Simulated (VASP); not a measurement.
# Ga (C2/c) in VASP: a series of runs

Ga is run at these levels: B3LYP, HF; tasks: single point.

All numbers are computed with VASP 6.6.1; they aren't measurements. Logs are shortened: lines on timing, memory, paths and dates and some standing lists are left out, and cuts for length are marked.

### 1 The cell of the first run

It takes space group C2/c (No. 15, monoclinic). The conventional cell has a = 2.862 Å, b = 8.078 Å, c = 3.495 Å, α = 90.00°, β = 94.56°, γ = 90.00°. Ga (site symmetry 2) has 10 Ga at 2.82 to 3.50 Å within 3.7 Å.

### 2 Single point, B3LYP

Input file POSCAR:

```
Ga
1.0
    1.4308280396     -4.0390906311     -0.0322363842
    1.4308280396      4.0390906311     -0.0322363842
   -0.1991265752      0.0000000000      3.4896861538
Ga
2
Direct
    0.1369520961      0.8630479039      0.7500000000
    0.8630479039      0.1369520961      0.2500000000
```

Input file INCAR.step1:

```
ALGO = Normal
EDIFF = 1E-5
ENCUT = 520
GGA = PE
ISIF = 2
ISMEAR = -1
LASPH = True
LCHARG = False
LREAL = False
LWAVE = True
NBANDS = 20
NELM = 100
PREC = Accurate
SIGMA = 0.05
```

Input file INCAR.step2:

```
AEXX = 0.2
AGGAC = 0.81
AGGAX = 0.72
ALDAC = 0.19
ALGO = Normal
EDIFF = 1E-6
ENCUT = 520
GGA = B3
ISIF = 2
ISMEAR = -1
ISTART = 1
LASPH = True
LCHARG = False
LHFCALC = True
LREAL = False
LWAVE = False
NBANDS = 20
NELM = 100
PREC = Accurate
PRECFOCK = Normal
SIGMA = 0.05
```

Input file KPOINTS:

```
k-points
0
Gamma
  5 5 4
```

Potentials or basis: VASP PAW PBE potentials, release 64 (Ga_d).

Launch:

```bash
> cat potpaw_PBE.64/Ga_d/POTCAR > POTCAR
> cp INCAR.step1 INCAR
> mpirun -np 1 vasp_std > vasp.out
> cp INCAR.step2 INCAR
> mpirun -np 1 vasp_std > vasp.out
```

OUTCAR:

```text
AEXX = 0.2
   EDIFF = 1E-6
   ENCUT = 520
   GGA = B3
   ISIF = 2
   ISMEAR = -1
   ISTART = 1
   LASPH = True
   LHFCALC = True
   LREAL = False
   NELM = 100
   PREC = Accurate
   PRECFOCK = Normal

 ion  position               nearest neighbor table
   1  0.137  0.863  0.750-   2 2.82   2 2.82   2 2.84   2 2.84
   2  0.863  0.137  0.250-   1 2.82   1 2.82   1 2.84   1 2.84

  LATTYP: Found a base centered monoclinic cell.
 ALAT       =     2.8623822689
 B/A-ratio  =     2.8221881298
 C/A-ratio  =     1.2211376520
 COS(beta)  =    -0.0794419176

  Lattice vectors:

 A1 = (   1.4308280396,  -4.0390906311,  -0.0322363842)
 A2 = (   1.4308280396,   4.0390906311,  -0.0322363842)
 A3 = (  -0.1991265752,   0.0000000000,   3.4896861538)

Analysis of symmetry for initial positions (statically):
=====================================================================
 Subroutine PRICEL returns:
 Original cell was already a primitive cell.

 Routine SETGRP: Setting up the symmetry group for a
 base centered monoclinic supercell.

 Subroutine GETGRP returns: Found  4 space group operations
 (whereof  2 operations were pure point group operations)
 out of a pool of  4 trial point group operations.

The static configuration has the point symmetry S_2 .
 The point group associated with its full space group is C_2h.

Analysis of symmetry for dynamics (positions and initial velocities):
=====================================================================
 Subroutine PRICEL returns:
 Original cell was already a primitive cell.

 Routine SETGRP: Setting up the symmetry group for a
 base centered monoclinic supercell.

 Subroutine GETGRP returns: Found  4 space group operations
 (whereof  2 operations were pure point group operations)
 out of a pool of  4 trial point group operations.

The dynamic configuration has the point symmetry S_2 .
 The point group associated with its full space group is C_2h.

 Subroutine INISYM returns: Found  4 space group operations
 (whereof  2 operations are pure point group operations),
 and found     1 'primitive' translations

----------------------------------------------------------------------------------------

                                     Primitive cell

  volume of cell :      40.2836

  direct lattice vectors                    reciprocal lattice vectors
     1.430828040 -4.039090631 -0.032236384     0.349897827 -0.123790240  0.019965680
     1.430828040  4.039090631 -0.032236384     0.349897827  0.123790240  0.019965680
    -0.199126575  0.000000000  3.489686154     0.006464444  0.000000000  0.286927591

  length of vectors
     4.285155912  4.285155912  3.495362763     0.371686886  0.371686886  0.287000404

  position of ions in fractional coordinates (direct lattice)
     0.136952096  0.863047904  0.750000000
     0.863047904  0.136952096  0.250000000

  ion indices of the primitive-cell ions
   primitive index   ion index
                 1           1
                 2           2

----------------------------------------------------------------------------------------

 KPOINTS: k-points

Automatic generation of k-mesh.
 Grid dimensions read from file:
 generate k-points for:    5    5    4

 Generating k-lattice:

  Cartesian coordinates                     Fractional coordinates (reciprocal lattice)
     0.069979565 -0.024758048  0.003993136     0.200000000 -0.000000000 -0.000000000
     0.069979565  0.024758048  0.003993136    -0.000000000  0.200000000 -0.000000000
     0.001616111  0.000000000  0.071731898     0.000000000  0.000000000  0.250000000

  Length of vectors
     0.074337377  0.074337377  0.071750101

  Shift w.r.t. Gamma in fractional coordinates (k-lattice)
     0.000000000  0.000000000  0.000000000

 Subroutine IBZKPT returns following result:
 ===========================================

 Found     33 irreducible k-points:

 Following reciprocal coordinates:
            Coordinates               Weight
  0.000000  0.000000  0.000000      1.000000
  0.200000  0.000000 -0.000000      4.000000
  0.400000 -0.000000  0.000000      4.000000
  0.200000  0.200000 -0.000000      2.000000
  0.400000  0.200000  0.000000      4.000000
 -0.400000  0.200000 -0.000000      4.000000
[... 16 lines left out ...]
 -0.200000 -0.400000  0.250000      4.000000
 -0.200000 -0.200000  0.250000      2.000000
 [... further k-points ...]
   k-points           NKPTS =     33   k-points in BZ     NKDIM =    100   number of bands    NBANDS=     20
   number of dos      NEDOS =    301   number of ions     NIONS =      2
   total plane-waves  NPLWV =  28672
   dimension x,y,z NGX =    32 NGY =   32 NGZ =   28
   dimension x,y,z NGXF=    64 NGYF=   64 NGZF=   56
   ions per type =               2
   NGX,Y,Z   is equivalent  to a cutoff of  12.41, 12.41, 13.32 a.u.
   NGXF,Y,Z  is equivalent  to a cutoff of  24.83, 24.83, 26.63 a.u.
 SYSTEM =  unknown system
   PREC   = accura    normal or accurate (medium, high low for compatibility)
   ISTART =      1    job   : 0-new  1-cont  2-samecut
   ICHARG =      0    charge: 1-file 2-atom 10-const
   ISPIN  =      1    spin polarized calculation?
   LNONCOLLINEAR =      F non collinear calculations
   LSORBIT =      F    spin-orbit coupling
   LASPH  =      T    aspherical Exc in radial PAW
   ENCUT  =  520.0 eV  38.22 Ry    6.18 a.u.   7.97  7.97  6.50*2*pi/ulx,y,z
   NELM   =    100;   NELMIN=  2; NELMDL=  0     # of ELM steps
   EDIFF  = 0.1E-05   stopping-criterion for ELM
   LREAL  =      F    real-space projection
   EDIFFG = 0.1E-04   stopping-criterion for IOM
   NSW    =      0    number of steps for IOM
   IBRION =     -1    ionic relax: 0-MD 1-quasi-New 2-CG
   NFREE  =      0    steps in history (QN), initial steepest desc. (CG)
   ISIF   =      2    stress and relaxation
   ISYM   =      3    0-nonsym 1-usesym 2-fastsym
   POTIM  = 0.5000    time-step for ionic-motion
   TEBEG  =    0.0;   TEEND  =   0.0 temperature during run
   PSTRESS=    0.0 pullay stress
   NELECT =      26.0000    total number of electrons
   NUPDOWN=      -1.0000    fix difference up-down
   EMIN   =  10.00;   EMAX   =-10.00  energy-range for DOS
   EFERMI =   0.00;   METHOD = LEGACY
   ISMEAR =    -1;   SIGMA  =   0.05  broadening in eV -4-tet -1-fermi 0-gaus
   EFERMI_NEDOS =   21; number of points for ismear=-14 and -15
   IALGO  =     38    algorithm
   IMIX   =      1    mixing-type and parameters
     AMIX     =   0.40;   BMIX     =  1.00
     AMIX_MAG =   1.60;   BMIX_MAG =  1.00
  volume/ion in A,a.u.               =      20.14       135.92
  Fermi-wavevector in a.u.,A,eV,Ry     =   1.414783  2.673551 27.233554  2.001610
  Thomas-Fermi vector in A             =   2.536289
   LORBIT       =      0    0 simple, 1 ext, 2 COOP (PROOUT), +10 PAW based schemes
   GGA     = B3    functional components
   LHFCALC =     T    Hartree Fock is set to
   PRECFOCK=normal    Normal, Fast or Accurate (Low or Medium for compatibility)
   ENCUT4O =  -1.0   cutoff for four orbital integrals eV
   NKREDX  =     1    reduce k-point grid by
   NKREDY  =     1    reduce k-point grid by
   NKREDZ  =     1    reduce k-point grid by
   AEXX    =    0.2000 exact exchange contribution
   HFSCREEN=    0.0000 screening length (either q_TF or 0.3 A-1)
   HFSCREENC=   0.0000 screening length for correlation (either q_TF or 0.3 A-1)
   ENCUTFOCK=  -1.0 apply spherical cutoff to Coloumb kernel
   IVDW    =     0    specifies the selected vdW correction
   LEPSILON=     F    determine dielectric tensor
   LRPA    =     F    only Hartree local field effects (RPA)
 non-spin polarized calculation
  energy-cutoff  :      520.00
  volume of cell :       40.28
 maximum number of plane-waves:      1100
  NGX = 24; NGY = 24; NGZ = 20

 number of electron      25.9999982 magnetization

 Free energy of the ion-electron system (eV)
  ---------------------------------------------------
  ext. energy  EPLUGINS =         0.00000000
  ---------------------------------------------------
  free energy    TOTEN  =        -5.63343863 eV

  energy without entropy =       -5.63110311  energy(sigma->0) =       -5.63227087

 E-fermi :   5.3575     XC(G=0):  -8.4863

 val. band max:        4.9736089354   @ k =  -0.4000  -0.4000   0.2500
 cond. band min:       5.4131996552   @ k =   0.4000  -0.0000   0.2500
 fundamental gap:      0.4395907198
 Fermi energy:         5.3574765637

 k-point     1 :       0.0000    0.0000    0.0000
  band No.  band energies     occupation
      1     -12.6892      2.00000
      2     -12.6742      2.00000
      3     -12.6247      2.00000
      4     -12.6195      2.00000
      5     -12.4354      2.00000
      6     -12.4220      2.00000
[... 12 lines left out ...]
     19      16.1470      0.00000
     20      18.7093      0.00000

 k-point     2 :       0.2000    0.0000   -0.0000
  band No.  band energies     occupation
      1     -12.6691      2.00000
      2     -12.6277      2.00000
      3     -12.5695      2.00000
      4     -12.5215      2.00000
      5     -12.4848      2.00000
      6     -12.4502      2.00000
[... 12 lines left out ...]
     19      16.6606      0.00000
     20      20.2280      0.00000

 k-point     3 :       0.4000   -0.0000    0.0000
  band No.  band energies     occupation
      1     -12.6450      2.00000
      2     -12.6046      2.00000
      3     -12.5735      2.00000
      4     -12.5343      2.00000
      5     -12.5099      2.00000
      6     -12.4342      2.00000
[... 12 lines left out ...]
     19      15.6411      0.00000
     20      17.9081      0.00000

 k-point     4 :       0.2000    0.2000   -0.0000
  band No.  band energies     occupation
      1     -12.6651      2.00000
      2     -12.5855      2.00000
      3     -12.5764      2.00000
      4     -12.5406      2.00000
      5     -12.4879      2.00000
      6     -12.4568      2.00000
[... 12 lines left out ...]
     19      16.5416      0.00000
     20      18.3738      0.00000

 k-point     5 :       0.4000    0.2000    0.0000
  band No.  band energies     occupation
      1     -12.6405      2.00000
      2     -12.6073      2.00000
      3     -12.5570      2.00000
      4     -12.5378      2.00000
      5     -12.4687      2.00000
      6     -12.4434      2.00000
[... 12 lines left out ...]
     19      15.6405      0.00000
     20      16.5940      0.00000

 k-point     6 :      -0.4000    0.2000   -0.0000
  band No.  band energies     occupation
      1     -12.6258      2.00000
      2     -12.6132      2.00000
      3     -12.5707      2.00000
      4     -12.5198      2.00000
      5     -12.4879      2.00000
      6     -12.4668      2.00000
[... 12 lines left out ...]
     19      15.1399      0.00000
     20      19.2894      0.00000

 k-point     7 :      -0.2000    0.2000    0.0000
  band No.  band energies     occupation
      1     -12.6952      2.00000
      2     -12.6533      2.00000
      3     -12.6202      2.00000
      4     -12.5747      2.00000
      5     -12.4488      2.00000
      6     -12.4480      2.00000
[... 12 lines left out ...]
     19      17.3501      0.00000
     20      17.6539      0.00000
[... 277 lines left out ...]
 k-point    20 :      -0.4000    0.4000    0.2500
  band No.  band energies     occupation
      1     -12.6938      2.00000
      2     -12.5921      2.00000
      3     -12.5578      2.00000
      4     -12.5228      2.00000
      5     -12.4737      2.00000
      6     -12.4495      2.00000
[... 12 lines left out ...]
     19      18.2165      0.00000
     20      18.5560      0.00000

 k-point    21 :      -0.2000    0.4000    0.2500
  band No.  band energies     occupation
      1     -12.6209      2.00000
      2     -12.5976      2.00000
      3     -12.5390      2.00000
      4     -12.5212      2.00000
      5     -12.4788      2.00000
      6     -12.4651      2.00000
[... 12 lines left out ...]
     19      17.7585      0.00000
     20      18.6712      0.00000

 k-point    22 :      -0.4000   -0.4000    0.2500
  band No.  band energies     occupation
      1     -12.6098      2.00000
      2     -12.5804      2.00000
      3     -12.5354      2.00000
      4     -12.4913      2.00000
      5     -12.4802      2.00000
      6     -12.4794      2.00000
[... 12 lines left out ...]
     19      19.1369      0.00000
     20      19.4690      0.00000

 k-point    23 :      -0.2000   -0.4000    0.2500
  band No.  band energies     occupation
      1     -12.6450      2.00000
      2     -12.5961      2.00000
      3     -12.5555      2.00000
      4     -12.5264      2.00000
      5     -12.5111      2.00000
      6     -12.4213      2.00000
[... 12 lines left out ...]
     19      18.0983      0.00000
     20      18.4273      0.00000

 k-point    24 :      -0.2000   -0.2000    0.2500
  band No.  band energies     occupation
      1     -12.6536      2.00000
      2     -12.6166      2.00000
      3     -12.5744      2.00000
      4     -12.5413      2.00000
      5     -12.5093      2.00000
      6     -12.4091      2.00000
[... 12 lines left out ...]
     19      16.3689      0.00000
     20      16.5436      0.00000

 [... further k-points ...]

------------------------ aborting loop because EDIFF is reached ----------------------------------------

  FORCE on cell =-STRESS in cart. coord.  units (eV):
  Direction    XX          YY          ZZ          XY          YZ          ZX
  --------------------------------------------------------------------------------------
  -------------------------------------------------------------------------------------
  Total       -0.0319718     -0.0724074     -0.0284714      0.0000000      0.0000000     -0.0075649
  in kB       -1.2715956     -2.8798159     -1.1323753      0.0000000      0.0000000     -0.3008732
  external PRESSURE =      -1.7612623 kB  Pullay stress =       0.0000000 kB

 VOLUME and BASIS-vectors are now :
 -----------------------------------------------------------------------------
  energy-cutoff  :      520.00
  volume of cell :       40.28
      direct lattice vectors                 reciprocal lattice vectors
     1.430828040 -4.039090631 -0.032236384     0.349897827 -0.123790240  0.019965680
     1.430828040  4.039090631 -0.032236384     0.349897827  0.123790240  0.019965680
    -0.199126575  0.000000000  3.489686154     0.006464444  0.000000000  0.286927591

 POSITION                                       TOTAL-FORCE (eV/Angst)
 -----------------------------------------------------------------------------------
      1.28148      2.93277      2.58503        -0.000000     -0.001005     -0.000000
      1.38105     -2.93277      0.84019         0.000000      0.001005      0.000000
 -----------------------------------------------------------------------------------
    total drift:                               -0.000000     -0.000000     -0.000000

  FREE ENERGIE OF THE ION-ELECTRON SYSTEM (eV)
  ---------------------------------------------------
  free  energy   TOTEN  =        -5.6334386252 eV

  energy  without entropy=       -5.6311031066  energy(sigma->0) =       -5.63227087
```

Run time: 28 min. Hardware: 1 thread of Intel Xeon 6975P-C (Granite Rapids), shared host; peak memory 0.19 GiB.

What came out:

| Item | Value |
| --- | --- |
| Free energy | -5.6334 eV |
| Pressure | -0.2 GPa |
| Band gap on the k mesh | zero (bands 13 and 14 overlap by 7.28 eV) |

Stress tensor (GPa, compression positive):
```
-0.13  0.00 -0.03
 0.00 -0.29  0.00
-0.03  0.00 -0.11
```

Caveat: the k points lie up to 0.47 Å⁻¹ apart, too coarse for converged energies and pressures of a metal; the PAW data sets were made with another functional, which shifts forces and pressure a little.

### 3 Single point, HF

This run uses another cell than the first one, of 20.50 Å³/atom.

Input file POSCAR:

```
Ga
1.0
    1.4412919479     -4.0829669991     -0.0285101213
    1.4412919479      4.0829669991     -0.0285101213
   -0.1910432543      0.0000000000      3.4872041616
Ga
2
Direct
    0.1377458701      0.8622541299      0.7500000000
    0.8622541299      0.1377458701      0.2500000000
```

Input file INCAR.step1:

```
PREC = Accurate
ENCUT = 520
EDIFF = 1E-5
ISMEAR = -1
SIGMA = 0.05
LREAL = F
LASPH = T
NELM = 100
ALGO = Normal
ISIF = 2
LWAVE = T
NBANDS = 20
GGA = PE
```

Input file INCAR.step2:

```
PREC = Accurate
ENCUT = 520
EDIFF = 1E-6
ISMEAR = -1
SIGMA = 0.05
LREAL = F
LASPH = T
NELM = 100
ALGO = Normal
ISIF = 2
LWAVE = F
LCHARG = T
GGA = PE
LHFCALC = T
AEXX = 1.0
ALDAC = 0.0
AGGAC = 0.0
PRECFOCK = Normal
LELF = T
LVHAR = T
NBANDS = 20
ISTART = 1
```

Input file KPOINTS:

```
regular mesh
0
Gamma
  5 5 4
```

Potentials or basis: VASP PAW PBE potentials, release 64 (Ga_d).

Launch:

```bash
> cat potpaw_PBE.64/Ga_d/POTCAR > POTCAR
> cp INCAR.step1 INCAR
> mpirun -np 1 vasp_std > vasp.out
> cp INCAR.step2 INCAR
> mpirun -np 1 vasp_std > vasp.out
```

Wall time 60 min (1 thread of Intel Xeon 6975P-C (Granite Rapids), shared host); peak memory 0.2 GiB.

The run converged. Its results:

| Property | Result |
| --- | --- |
| Free energy | -9.2027 eV |
| Pressure | -0.1 GPa |
| Band gap on the k mesh | zero (bands 13 and 14 overlap by 12.40 eV) |

Stress tensor (GPa, compression positive):
```
 0.11  0.00 -0.09
 0.00 -0.66  0.00
-0.09  0.00  0.16
```

Levels at points of the mesh, in eV from the Fermi level:
| k point | band 9 | band 10 | band 11 | band 12 | band 13 | band 14 | band 15 | band 16 | band 17 | band 18 |
| --- | --- | --- | --- | --- | --- | --- | --- | --- | --- | --- |
| (0.00, 0.00, 0.00) | -28.83 | -28.75 | -18.43 | -4.76 | -3.04 | 3.01 | 7.34 | 12.91 | 14.18 | 14.48 |
| (0.00, 0.00, 0.50) | -28.78 | -28.78 | -13.74 | -13.74 | 2.92 | 2.92 | 4.98 | 4.98 | 15.12 | 15.12 |

Caveat: the k points lie up to 0.46 Å⁻¹ apart, too coarse for converged energies and pressures of a metal; the PAW data sets were made with another functional, which shifts forces and pressure a little.

The gap in the log of VASP goes by the Fermi energy; the results here count the filled bands.